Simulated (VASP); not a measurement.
# Cd2TeSe5 (I4/m) in VASP: single point with PBE

Aim: the single point of Cd2TeSe5 with PBE.

All numbers are computed with VASP 6.6.1; they aren't measurements. Logs are shortened: lines on timing, memory, paths and dates and some standing lists are left out, and cuts for length are marked.

## 1. The cell of the first run

Symmetry: I4/m, No. 87, tetragonal system. The conventional cell has a = 7.700 Å, b = 7.700 Å, c = 6.965 Å, α = 90.00°, β = 90.00°, γ = 90.00°. Within 3.6 Å of Cd (site symmetry -4) lie 4 Se at 2.72 Å and 2 Cd at 3.48 Å. Te (site symmetry 4/m) has 6 Se at 2.85 to 3.48 Å within 3.8 Å. Within 4.2 Å of Se (site symmetry m) lie 4 Cd at 2.72 to 3.78 Å and 8 Se at 2.74 to 4.18 Å and 1 Te at 2.85 Å. Se (site symmetry 4/m) has 4 Se at 2.74 Å and 2 Te at 3.48 Å within 3.6 Å.

## 2. Single point, PBE

POSCAR

```
Cd2TeSe5
1.0
   -3.8502464758      3.8502464758      3.4824349672
    3.8502464758     -3.8502464758      3.4824349672
    3.8502464758      3.8502464758     -3.4824349672
Cd Te Se
2 1 5
Direct
    0.2500000000      0.7500000000      0.5000000000
    0.7500000000      0.2500000000      0.5000000000
    0.0000000000      0.0000000000      0.0000000000
    0.1968457623      0.6867075304      0.8835532926
    0.6867075304      0.8031542377      0.4898617681
    0.3132924696      0.1968457623      0.5101382319
    0.8031542377      0.3132924696      0.1164467074
    0.5000000000      0.5000000000      0.0000000000
```

INCAR.step1

```
SYSTEM = Cd2TeSe5
PREC = Accurate
ENCUT = 400
EDIFF = 1E-6
ISMEAR = 0
SIGMA = 0.1
LREAL = .False.
LASPH = .True.
NELM = 120
ALGO = Normal
ISIF = 2
LWAVE = .False.
LCHARG = .True.
GGA = PE
NBANDS = 40
GGA_COMPAT = .False.
NEDOS = 2001
LORBIT = 11
```

KPOINTS.step1

```
Automatic mesh
0
Gamma
  6 6 6
  0 0 0
```

INCAR.step2

```
SYSTEM = Cd2TeSe5
PREC = Accurate
ENCUT = 400
EDIFF = 1E-6
ISMEAR = -5
SIGMA = 0.1
LREAL = .False.
LASPH = .True.
NELM = 120
ALGO = Normal
ISIF = 2
LWAVE = .False.
LCHARG = .False.
GGA = PE
LORBIT = 11
NEDOS = 1001
ICHARG = 11
GGA_COMPAT = .False.
```

KPOINTS.step2

```
Automatic mesh
0
Gamma
  9 9 9
  0 0 0
```

Potentials or basis: VASP PAW PBE potentials, release 64 (Cd, Te, Se).

On the command line:

```
$ cat potpaw_PBE.64/Cd/POTCAR potpaw_PBE.64/Te/POTCAR potpaw_PBE.64/Se/POTCAR > POTCAR
$ cp INCAR.step1 INCAR
$ cp KPOINTS.step1 KPOINTS
$ mpirun -np 1 vasp_std > vasp.out
$ cp INCAR.step2 INCAR
$ cp KPOINTS.step2 KPOINTS
$ mpirun -np 1 vasp_std > vasp.out
```

OUTCAR:

```text
SYSTEM = Cd2TeSe5
   PREC = Accurate
   ENCUT = 400
   EDIFF = 1E-6
   ISMEAR = -5
   LREAL = .False.
   LASPH = .True.
   NELM = 120
   ISIF = 2
   GGA = PE
   LORBIT = 11
   ICHARG = 11

 ion  position               nearest neighbor table
   1  0.250  0.750  0.500-   4 2.72   7 2.72   6 2.72   5 2.72   2 3.48   2 3.48
   2  0.750  0.250  0.500-   7 2.72   4 2.72   6 2.72   5 2.72   1 3.48   1 3.48
   3  0.000  0.000  0.000-   6 2.85   5 2.85   7 2.85   4 2.85
   4  0.197  0.687  0.884-   1 2.72   2 2.72   8 2.74   3 2.85
   5  0.687  0.803  0.490-   1 2.72   2 2.72   8 2.74   3 2.85
   6  0.313  0.197  0.510-   1 2.72   2 2.72   8 2.74   3 2.85
   7  0.803  0.313  0.116-   2 2.72   1 2.72   8 2.74   3 2.85
   8  0.500  0.500  0.000-   5 2.74   6 2.74   4 2.74   7 2.74

  LATTYP: Found a body centered tetragonal cell.
 ALAT       =     7.7004929516
 C/A-ratio  =     0.9044706590

  Lattice vectors:

 A1 = (  -3.8502464758,   3.8502464758,   3.4824349672)
 A2 = (   3.8502464758,  -3.8502464758,   3.4824349672)
 A3 = (   3.8502464758,   3.8502464758,  -3.4824349672)

Analysis of symmetry for initial positions (statically):
=====================================================================
 Subroutine PRICEL returns:
 Original cell was already a primitive cell.

 Routine SETGRP: Setting up the symmetry group for a
 body centered tetragonal supercell.

 Subroutine GETGRP returns: Found  8 space group operations
 (whereof  8 operations were pure point group operations)
 out of a pool of 16 trial point group operations.

The static configuration has the point symmetry C_4h.

Analysis of symmetry for dynamics (positions and initial velocities):
=====================================================================
 Subroutine PRICEL returns:
 Original cell was already a primitive cell.

 Routine SETGRP: Setting up the symmetry group for a
 body centered tetragonal supercell.

 Subroutine GETGRP returns: Found  8 space group operations
 (whereof  8 operations were pure point group operations)
 out of a pool of 16 trial point group operations.

The dynamic configuration has the point symmetry C_4h.

 Subroutine INISYM returns: Found  8 space group operations
 (whereof  8 operations are pure point group operations),
 and found     1 'primitive' translations

----------------------------------------------------------------------------------------

                                     Primitive cell

  volume of cell :     206.5000

  direct lattice vectors                    reciprocal lattice vectors
    -3.850246476  3.850246476  3.482434967     0.000000000  0.129861816  0.143577699
     3.850246476 -3.850246476  3.482434967     0.129861816  0.000000000  0.143577699
     3.850246476  3.850246476 -3.482434967     0.129861816  0.129861816  0.000000000

  length of vectors
     6.463447157  6.463447157  6.463447157     0.193594026  0.193594026  0.183652342

  position of ions in fractional coordinates (direct lattice)
     0.250000000  0.750000000  0.500000000
     0.750000000  0.250000000  0.500000000
     0.000000000  0.000000000  0.000000000
     0.196845762  0.686707530  0.883553293
     0.686707530  0.803154238  0.489861768
     0.313292470  0.196845762  0.510138232
     0.803154238  0.313292470  0.116446707
     0.500000000  0.500000000  0.000000000

  ion indices of the primitive-cell ions
   primitive index   ion index
                 1           1
                 2           2
                 3           3
                 4           4
                 5           5
                 6           6
                 7           7
                 8           8

----------------------------------------------------------------------------------------

 KPOINTS: Automatic mesh

Automatic generation of k-mesh.
 Grid dimensions read from file:
 generate k-points for:    9    9    9

 Generating k-lattice:

  Cartesian coordinates                     Fractional coordinates (reciprocal lattice)
     0.000000000  0.014429091  0.015953078     0.111111111 -0.000000000  0.000000000
     0.014429091  0.000000000  0.015953078    -0.000000000  0.111111111  0.000000000
     0.014429091  0.014429091  0.000000000     0.000000000  0.000000000  0.111111111

  Length of vectors
     0.021510447  0.021510447  0.020405816

  Shift w.r.t. Gamma in fractional coordinates (k-lattice)
     0.000000000  0.000000000  0.000000000

 TETIRR: Found   2076 inequivalent tetrahedra from     4374

 Subroutine IBZKPT returns following result:
 ===========================================

 Found    105 irreducible k-points:

 Following reciprocal coordinates:
            Coordinates               Weight
  0.000000  0.000000  0.000000      1.000000
  0.111111  0.000000 -0.000000      8.000000
  0.222222  0.000000  0.000000      8.000000
  0.333333  0.000000  0.000000      8.000000
  0.444444  0.000000  0.000000      8.000000
  0.111111  0.111111 -0.000000      8.000000
[... 16 lines left out ...]
  0.444444  0.222222 -0.000000      8.000000
 -0.222222 -0.444444  0.000000      8.000000
 [... further k-points ...]
   k-points           NKPTS =    105   k-points in BZ     NKDIM =    105   number of bands    NBANDS=     36
   number of dos      NEDOS =   1001   number of ions     NIONS =      8
   total plane-waves  NPLWV =  74088
   dimension x,y,z NGX =    42 NGY =   42 NGZ =   42
   dimension x,y,z NGXF=    84 NGYF=   84 NGZF=   84
   ions per type =               2   1   5
   NGX,Y,Z   is equivalent  to a cutoff of  10.80, 10.80, 10.80 a.u.
   NGXF,Y,Z  is equivalent  to a cutoff of  21.61, 21.61, 21.61 a.u.
 SYSTEM =  Cd2TeSe5
   PREC   = accura    normal or accurate (medium, high low for compatibility)
   ISTART =      0    job   : 0-new  1-cont  2-samecut
   ICHARG =     11    charge: 1-file 2-atom 10-const
   ISPIN  =      1    spin polarized calculation?
   LNONCOLLINEAR =      F non collinear calculations
   LSORBIT =      F    spin-orbit coupling
   LASPH  =      T    aspherical Exc in radial PAW
   ENCUT  =  400.0 eV  29.40 Ry    5.42 a.u.  10.54 10.54 10.54*2*pi/ulx,y,z
   NELM   =    120;   NELMIN=  2; NELMDL=  0     # of ELM steps
   EDIFF  = 0.1E-05   stopping-criterion for ELM
   LREAL  =      F    real-space projection
   EDIFFG = 0.1E-04   stopping-criterion for IOM
   NSW    =      0    number of steps for IOM
   IBRION =     -1    ionic relax: 0-MD 1-quasi-New 2-CG
   NFREE  =      0    steps in history (QN), initial steepest desc. (CG)
   ISIF   =      2    stress and relaxation
   ISYM   =      2    0-nonsym 1-usesym 2-fastsym
   POTIM  = 0.5000    time-step for ionic-motion
   TEBEG  =    0.0;   TEEND  =   0.0 temperature during run
   PSTRESS=    0.0 pullay stress
   NELECT =      60.0000    total number of electrons
   NUPDOWN=      -1.0000    fix difference up-down
   EMIN   =  10.00;   EMAX   =-10.00  energy-range for DOS
   EFERMI =   0.00;   METHOD = LEGACY
   ISMEAR =    -5;   SIGMA  =   0.10  broadening in eV -4-tet -1-fermi 0-gaus
   EFERMI_NEDOS =   21; number of points for ismear=-14 and -15
   IALGO  =     38    algorithm
   IMIX   =      4    mixing-type and parameters
     AMIX     =   0.40;   BMIX     =  1.00
     AMIX_MAG =   1.60;   BMIX_MAG =  1.00
  volume/ion in A,a.u.               =      25.81       174.19
  Fermi-wavevector in a.u.,A,eV,Ry     =   1.084306  2.049041 15.996637  1.175720
  Thomas-Fermi vector in A             =   2.220393
   LORBIT       =     11    0 simple, 1 ext, 2 COOP (PROOUT), +10 PAW based schemes
   GGA     = PE    functional components
   LHFCALC =     F    Hartree Fock is set to
   AEXX    =    0.0000 exact exchange contribution
   IVDW    =     0    specifies the selected vdW correction
   LEPSILON=     F    determine dielectric tensor
   LRPA    =     F    only Hartree local field effects (RPA)
 non-spin polarized calculation
 Fermi weights with tetrahedron method with Bloechl corrections
  energy-cutoff  :      400.00
  volume of cell :      206.50
 maximum number of plane-waves:      3780
 NGX is ok and might be reduce to    42

 number of electron      60.0000015 magnetization

 Free energy of the ion-electron system (eV)
  ---------------------------------------------------
  ext. energy  EPLUGINS =         0.00000000
  ---------------------------------------------------
  free energy    TOTEN  =       -23.65152049 eV

  energy without entropy =      -23.65152049  energy(sigma->0) =      -23.65152049

 E-fermi :   3.2762     XC(G=0):  -9.5492

 val. band max:        3.3652792559   @ k =  -0.2222   0.4444   0.2222
 cond. band min:       3.0119798390   @ k =  -0.2222  -0.2222   0.2222
 fundamental gap:     -0.3532994169
 Fermi energy:         3.2761643945

 k-point     1 :       0.0000    0.0000    0.0000
  band No.  band energies     occupation
      1     -11.1363      2.00000
      2      -9.3124      2.00000
      3      -9.3124      2.00000
      4      -9.2737      2.00000
      5      -8.9614      2.00000
      6      -7.1304      2.00000
[... 28 lines left out ...]
     35       6.5969      0.00000
     36       6.5969      0.00000

 k-point     2 :       0.1111    0.0000   -0.0000
  band No.  band energies     occupation
      1     -11.1035      2.00000
      2      -9.4384      2.00000
      3      -9.3166      2.00000
      4      -9.2795      2.00000
      5      -8.8563      2.00000
      6      -7.1540      2.00000
[... 850 lines left out ...]
 k-point    24 :      -0.2222   -0.4444    0.0000
  band No.  band energies     occupation
      1     -10.6985      2.00000
      2     -10.0428      2.00000
      3      -9.5463      2.00000
      4      -9.3161      2.00000
      5      -8.4145      2.00000
      6      -7.2306      2.00000
[... 28 lines left out ...]
     35       6.3470      0.00000
     36       6.6222      0.00000

 [... further k-points ...]

------------------------ aborting loop because EDIFF is reached ----------------------------------------

  FORCE on cell =-STRESS in cart. coord.  units (eV):
  Direction    XX          YY          ZZ          XY          YZ          ZX
  --------------------------------------------------------------------------------------
  -------------------------------------------------------------------------------------
  Total       -0.1663013     -0.1663013      0.2228529     -0.0000004     -0.0000000      0.0000000
  in kB       -1.2902865     -1.2902865      1.7290548     -0.0000029     -0.0000000      0.0000000
  external PRESSURE =      -0.2838394 kB  Pullay stress =       0.0000000 kB

 VOLUME and BASIS-vectors are now :
 -----------------------------------------------------------------------------
  energy-cutoff  :      400.00
  volume of cell :      206.50
      direct lattice vectors                 reciprocal lattice vectors
    -3.850246476  3.850246476  3.482434967     0.000000000  0.129861816  0.143577699
     3.850246476 -3.850246476  3.482434967     0.129861816  0.000000000  0.143577699
     3.850246476  3.850246476 -3.482434967     0.129861816  0.129861816  0.000000000

 POSITION                                       TOTAL-FORCE (eV/Angst)
 -----------------------------------------------------------------------------------
      3.85025      0.00000      1.74122         0.000000      0.000000      0.000000
      0.00000      3.85025      1.74122        -0.000000      0.000000      0.000000
      0.00000      0.00000      0.00000         0.000000      0.000000      0.000000
      5.28799      1.51581      0.00000         0.028549      0.038667      0.000000
      2.33444      1.43774      3.48243        -0.038667      0.028549      0.000000
      1.51581      2.41251      0.00000         0.038667     -0.028549     -0.000000
     -1.43774      2.33444      3.48243        -0.028549     -0.038667     -0.000000
      0.00000      0.00000      3.48243        -0.000000      0.000000      0.000000
 -----------------------------------------------------------------------------------
    total drift:                               -0.000000     -0.000000      0.000000

  FREE ENERGIE OF THE ION-ELECTRON SYSTEM (eV)
  ---------------------------------------------------
  free  energy   TOTEN  =       -23.6515204922 eV

  energy  without entropy=      -23.6515204922  energy(sigma->0) =      -23.65152049

 total charge

# of ion       s       p       d       tot
------------------------------------------
    1        0.447   0.271   9.548  10.267
    2        0.447   0.271   9.548  10.267
    3        1.449   1.700   0.056   3.204
    4        1.493   2.236   0.030   3.758
    5        1.493   2.236   0.030   3.758
    6        1.493   2.236   0.030   3.758
    7        1.493   2.236   0.030   3.758
    8        1.536   2.041   0.047   3.624
--------------------------------------------------
tot          9.853  13.226  19.317  42.395
```

Wall time 9.9 min (1 thread of Oxide Virtual Turin-like, shared host); peak memory 0.55 GiB.

Results:

```
Valence electrons inside the program's atomic spheres : Cd 10.27; Te 3.20; Se 3.76, 3.62 (each value once)
```

Levels at points of the mesh, in eV from the Fermi level:
| k point | band 27 | band 28 | band 29 | band 30 | band 31 | band 32 | band 33 | band 34 |
| --- | --- | --- | --- | --- | --- | --- | --- | --- |
| (0.00, 0.00, 0.00) | -1.60 | -1.23 | -0.52 | -0.15 | -0.15 | 1.43 | 1.69 | 2.92 |

Caveat: spin-orbit coupling is left out, which moves the levels of the heavy elements.
